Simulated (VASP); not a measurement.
# BAs (R3m) in VASP: G0W0 quasiparticle levels with PBE

Aim: the G0W0 quasiparticle levels of BAs with PBE.

Program: VASP 6.6.1. These are calculated values, not measurements. Logs are shortened: lines on timing, memory, paths and dates and some standing lists are left out, and cuts for length are marked.

## Step 1: The cell of the first run

It takes space group R3m (No. 160, trigonal). Conventional cell: a = 3.450 Å, b = 3.450 Å, c = 8.254 Å, α = 90.00°, β = 90.00°, γ = 120.00°. B (site symmetry 3m) has 4 As at 2.07 to 2.10 Å within 2.7 Å. Within 2.7 Å of As (site symmetry 3m) lie 4 B at 2.07 to 2.10 Å.

## Step 2: G0W0 quasiparticle levels, PBE

POSCAR reads:

```
BAs
1.0
   -0.0380339445      2.4016710116      2.4016710116
    2.4016710116     -0.0380339445      2.4016710116
    2.4016710116      2.4016710116     -0.0380339445
B As
1 1
Direct
   -0.0005846621     -0.0005846621     -0.0005846621
    0.2505846621      0.2505846621      0.2505846621
```

INCAR.step1 reads:

```
ALGO = Normal
EDIFF = 1E-8
ENCUT = 500
GGA = PE
ISMEAR = 0
LASPH = True
LCHARG = False
LREAL = False
LWAVE = True
NELM = 100
PREC = Accurate
SIGMA = 0.01
```

INCAR.step2 reads:

```
ALGO = Exact
EDIFF = 1E-8
ENCUT = 500
GGA = PE
ISMEAR = 0
ISTART = 1
LASPH = True
LCHARG = False
LOPTICS = True
LREAL = False
LWAVE = True
NBANDS = 122
NELM = 1
PREC = Accurate
SIGMA = 0.01
```

INCAR.step3 reads:

```
ALGO = EVGW0
EDIFF = 1E-8
ENCUT = 500
ENCUTGW = 150.0
GGA = PE
ISMEAR = 0
ISTART = 1
LASPH = True
LCHARG = False
LREAL = False
LWAVE = False
NBANDS = 122
NBANDSGW = 12
NELMGW = 1
NOMEGA = 96
OMEGAMAX = 20
PREC = Accurate
PRECFOCK = Fast
SIGMA = 0.01
```

KPOINTS reads:

```
k-points
0
Gamma
  6 6 6
```

Potentials or basis: VASP PAW PBE potentials, release 64 (B_GW, As_GW).

The run is started by

```bash
$ cat potpaw_PBE.64/B_GW/POTCAR potpaw_PBE.64/As_GW/POTCAR > POTCAR
$ cp INCAR.step1 INCAR
$ mpirun -np 1 vasp_std > vasp.out
$ cp INCAR.step2 INCAR
$ mpirun -np 1 vasp_std > vasp.out
$ cp INCAR.step3 INCAR
$ mpirun -np 1 vasp_std > vasp.out
```

OUTCAR:

```text
EDIFF = 1E-8
   ENCUT = 500
   ENCUTGW = 150.0
   GGA = PE
   ISMEAR = 0
   ISTART = 1
   LASPH = True
   LREAL = False
   NELMGW = 1
   PREC = Accurate
   PRECFOCK = Fast

 ion  position               nearest neighbor table
   1  0.999  0.999  0.999-   2 2.07   2 2.10   2 2.10   2 2.10
   2  0.251  0.251  0.251-   1 2.07   1 2.10   1 2.10   1 2.10

  LATTYP: Found a trigonal (rhomboedric) cell.
 ALAT       =     3.3966886635
 COS(alpha) =     0.4841028445

  Lattice vectors:

 A1 = (  -0.0380339445,   2.4016710116,   2.4016710116)
 A2 = (   2.4016710116,  -0.0380339445,   2.4016710116)
 A3 = (   2.4016710116,   2.4016710116,  -0.0380339445)

Analysis of symmetry for initial positions (statically):
=====================================================================
 Subroutine PRICEL returns:
 Original cell was already a primitive cell.

 Routine SETGRP: Setting up the symmetry group for a
 trigonal (rhombohedral) supercell.

 Subroutine GETGRP returns: Found  6 space group operations
 (whereof  6 operations were pure point group operations)
 out of a pool of 12 trial point group operations.

The static configuration has the point symmetry C_3v.

Analysis of symmetry for dynamics (positions and initial velocities):
=====================================================================
 Subroutine PRICEL returns:
 Original cell was already a primitive cell.

 Routine SETGRP: Setting up the symmetry group for a
 trigonal (rhombohedral) supercell.

 Subroutine GETGRP returns: Found  6 space group operations
 (whereof  6 operations were pure point group operations)
 out of a pool of 12 trial point group operations.

The dynamic configuration has the point symmetry C_3v.

 Subroutine INISYM returns: Found  6 space group operations
 (whereof  6 operations are pure point group operations),
 and found     1 'primitive' translations

----------------------------------------------------------------------------------------

                                     Primitive cell

  volume of cell :      28.3639

  direct lattice vectors                    reciprocal lattice vectors
    -0.038033944  2.401671012  2.401671012    -0.203307079  0.206578550  0.206578550
     2.401671012 -0.038033944  2.401671012     0.206578550 -0.203307079  0.206578550
     2.401671012  2.401671012 -0.038033944     0.206578550  0.206578550 -0.203307079

  length of vectors
     3.396688664  3.396688664  3.396688664     0.355925783  0.355925783  0.355925783

  position of ions in fractional coordinates (direct lattice)
     0.999415338  0.999415338  0.999415338
     0.250584662  0.250584662  0.250584662

  ion indices of the primitive-cell ions
   primitive index   ion index
                 1           1
                 2           2

----------------------------------------------------------------------------------------

 KPOINTS: k-points

Automatic generation of k-mesh.
 Grid dimensions read from file:
 generate k-points for:    6    6    6

 Generating k-lattice:

  Cartesian coordinates                     Fractional coordinates (reciprocal lattice)
    -0.033884513  0.034429758  0.034429758     0.166666667  0.000000000  0.000000000
     0.034429758 -0.033884513  0.034429758     0.000000000  0.166666667  0.000000000
     0.034429758  0.034429758 -0.033884513     0.000000000  0.000000000  0.166666667

  Length of vectors
     0.059320964  0.059320964  0.059320964

  Shift w.r.t. Gamma in fractional coordinates (k-lattice)
     0.000000000  0.000000000  0.000000000

 Subroutine IBZKPT returns following result:
 ===========================================

 Found     32 irreducible k-points:

 Following reciprocal coordinates:
            Coordinates               Weight
  0.000000  0.000000  0.000000      1.000000
  0.166667 -0.000000 -0.000000      6.000000
  0.333333  0.000000 -0.000000      6.000000
  0.500000  0.000000  0.000000      3.000000
  0.166667  0.166667  0.000000      6.000000
  0.333333  0.166667  0.000000     12.000000
[... 16 lines left out ...]
  0.500000  0.500000  0.166667      6.000000
 -0.333333  0.500000  0.166667     12.000000
 [... further k-points ...]
   k-points           NKPTS =     32   k-points in BZ     NKDIM =    216   number of bands    NBANDS=    122
   number of dos      NEDOS =    301   number of ions     NIONS =      2
   total plane-waves  NPLWV =  21952
   dimension x,y,z NGX =    28 NGY =   28 NGZ =   28
   dimension x,y,z NGXF=    56 NGYF=   56 NGZF=   56
   ions per type =               1   1
   NGX,Y,Z   is equivalent  to a cutoff of  13.70, 13.70, 13.70 a.u.
   NGXF,Y,Z  is equivalent  to a cutoff of  27.41, 27.41, 27.41 a.u.
 SYSTEM =  unknown system
   PREC   = accura    normal or accurate (medium, high low for compatibility)
   ISTART =      1    job   : 0-new  1-cont  2-samecut
   ICHARG =      0    charge: 1-file 2-atom 10-const
   ISPIN  =      1    spin polarized calculation?
   LNONCOLLINEAR =      F non collinear calculations
   LSORBIT =      F    spin-orbit coupling
   LASPH  =      T    aspherical Exc in radial PAW
   ENCUT  =  500.0 eV  36.75 Ry    6.06 a.u.   6.19  6.19  6.19*2*pi/ulx,y,z
   NELM   =     60;   NELMIN=  2; NELMDL=  0     # of ELM steps
   EDIFF  = 0.1E-07   stopping-criterion for ELM
   LREAL  =      F    real-space projection
   EDIFFG = 0.1E-06   stopping-criterion for IOM
   NSW    =      0    number of steps for IOM
   IBRION =     -1    ionic relax: 0-MD 1-quasi-New 2-CG
   NFREE  =      0    steps in history (QN), initial steepest desc. (CG)
   ISIF   =      0    stress and relaxation
   ISYM   =      3    0-nonsym 1-usesym 2-fastsym
   POTIM  = 0.5000    time-step for ionic-motion
   TEBEG  =    0.0;   TEEND  =   0.0 temperature during run
   PSTRESS=    0.0 pullay stress
   NELECT =       8.0000    total number of electrons
   NUPDOWN=      -1.0000    fix difference up-down
   EMIN   =  10.00;   EMAX   =-10.00  energy-range for DOS
   EFERMI =   0.00;   METHOD = LEGACY
   ISMEAR =     0;   SIGMA  =   0.01  broadening in eV -4-tet -1-fermi 0-gaus
   EFERMI_NEDOS =   21; number of points for ismear=-14 and -15
   IALGO  =     38    algorithm
   IMIX   =      4    mixing-type and parameters
     AMIX     =   0.40;   BMIX     =  1.00
     AMIX_MAG =   1.60;   BMIX_MAG =  1.00
  volume/ion in A,a.u.               =      14.18        95.70
  Fermi-wavevector in a.u.,A,eV,Ry     =   1.073618  2.028843 15.682820  1.152655
  Thomas-Fermi vector in A             =   2.209422
   LORBIT       =      0    0 simple, 1 ext, 2 COOP (PROOUT), +10 PAW based schemes
   GGA     = PE    functional components
   LHFCALC =     T    Hartree Fock is set to
   PRECFOCK=fast      Normal, Fast or Accurate (Low or Medium for compatibility)
   ENCUT4O =  -1.0   cutoff for four orbital integrals eV
   NKREDX  =     1    reduce k-point grid by
   NKREDY  =     1    reduce k-point grid by
   NKREDZ  =     1    reduce k-point grid by
   AEXX    =    1.0000 exact exchange contribution
   HFSCREEN=    0.0000 screening length (either q_TF or 0.3 A-1)
   HFSCREENC=   0.0000 screening length for correlation (either q_TF or 0.3 A-1)
   ENCUTFOCK=  -1.0 apply spherical cutoff to Coloumb kernel
   IVDW    =     0    specifies the selected vdW correction
   LEPSILON=     F    determine dielectric tensor
   LRPA    =     F    only Hartree local field effects (RPA)
   LRPAFORCE           =     F    calculate RPA forces
   ENCUTGW             = 150.0    cutoff for response function in eV
   ENCUTGWSOFT         = 120.0    soft cutoff for Coulomb kernel in GW response function in eV
   ENCUTLF             =  -1.0    cutoff for local field effects
   NELMGW              =     1    number of iterations in solving QP/BSE equation
   NELMHF              =     1    number of iterations in the inner HF iteration
   NKREDLFX            =     1    NKREDLFY  =   1   NKREDLFZ  =   1
 non-spin polarized calculation
 Gauss-broadening in eV      SIGMA  =   0.01
  energy-cutoff  :      500.00
  volume of cell :       28.36
 maximum number of plane-waves:       742
 NGX is ok and might be reduce to    28
  NGX = 14; NGY = 14; NGZ = 14
   NGX = 13   NGY = 13   NGZ = 13
 maximum number of plane-waves:       125
 NGX is ok and might be reduce to    14

 QP shifts <psi_nk| G(iteration)W_0 |psi_nk>: iteration 1
 for sc-GW calculations column KS-energies equals QP-energies in previous step
 and V_xc(KS)=  KS-energies - (<T + V_ion + V_H > + <T+V_H+V_ion>^1  + <V_x>^1)

 k-point   1 :       0.0000    0.0000    0.0000
  band No.  KS-energies  QP-energies   sigma(KS)   V_xc(KS)     V^pw_x(r,r')   Z            occupation Imag(sigma)

      1      -9.3140      -9.9853     -12.5509     -11.5756     -19.4271       0.6882       2.0000       1.1130
      2       5.6872       5.1648     -13.1053     -12.4417     -13.8169       0.7872       2.0000       0.0202
      3       5.6872       5.1648     -13.1053     -12.4417     -13.8169       0.7872       2.0000       0.0202
      4       5.8260       5.3093     -13.1946     -12.5377     -13.9385       0.7867       2.0000       0.0203
      5       8.8393       9.1178     -10.9155     -11.2708      -6.6880       0.7840       0.0000      -0.0556
      6       8.8393       9.1178     -10.9155     -11.2708      -6.6880       0.7840       0.0000      -0.0556
      7       9.0689       9.3873     -11.0673     -11.4759      -6.6956       0.7792       0.0000      -0.0597
      8      10.0349      10.5369     -11.7389     -12.3979      -6.7153       0.7619       0.0000      -0.0749
      9      15.1277      15.0884      -8.8259      -8.7754      -3.0398       0.7778       0.0000      -0.2268
     10      18.5279      18.5359     -10.2680     -10.2783      -4.3038       0.7734       0.0000      -0.3221
     11      18.5279      18.5359     -10.2680     -10.2783      -4.3038       0.7734       0.0000      -0.3221
     12      19.8951      19.7919      -9.0358      -8.9033      -2.4709       0.7786       0.0000      -0.5776

 k-point   2 :       0.1667   -0.0000   -0.0000
  band No.  KS-energies  QP-energies   sigma(KS)   V_xc(KS)     V^pw_x(r,r')   Z            occupation Imag(sigma)
[... 353 lines left out ...]
      1      -5.2257      -5.7294     -12.9447     -12.2516     -18.1454       0.7267       2.0000       0.5766
      2      -2.2766      -3.0129     -12.9405     -11.9029     -17.3112       0.7096       2.0000       0.3043
      3       0.7874       0.1021     -12.0952     -11.1800     -14.5583       0.7487       2.0000       0.0765
      4       1.0072       0.3246     -12.1401     -11.2306     -14.5329       0.7505       2.0000       0.0719
      5       9.3536       9.4856     -10.3380     -10.5072      -5.6660       0.7803       0.0000      -0.0675
      6       9.7783       9.9753     -10.4150     -10.6681      -5.6587       0.7788       0.0000      -0.0698
      7      13.9770      14.2304     -11.0158     -11.3565      -4.8870       0.7435       0.0000      -0.2083
      8      14.5175      14.8007     -10.9796     -11.3592      -4.8017       0.7460       0.0000      -0.2247
      9      17.7015      17.9350     -11.2942     -11.6121      -4.1145       0.7341       0.0000      -0.4631
     10      20.8560      21.0772     -11.2189     -11.5138      -4.0944       0.7498       0.0000      -0.7015
     11      21.2930      21.3003     -10.3510     -10.3607      -3.3341       0.7545       0.0000      -0.6243
     12      24.0651      24.2383     -10.5684     -10.7999      -3.4050       0.7480       0.0000      -0.8802

 [... further k-points ...]
```

Wall time 5.7 min (1 thread of Intel Xeon 6975P-C (Granite Rapids), shared host); peak memory 0.67 GiB.

What came out:

```
Quasiparticle gap                                   : 1.78 eV
Least direct quasiparticle gap                      : 3.81 eV
Band gap of the starting levels on the mesh         : 1.20 eV
Least direct gap of the starting levels on the mesh : 3.01 eV
```

Caveat: the k points lie up to 0.37 Å⁻¹ apart; bands, screening cutoff and mesh are small and nothing is extrapolated, so the quasiparticle values aren't converged.
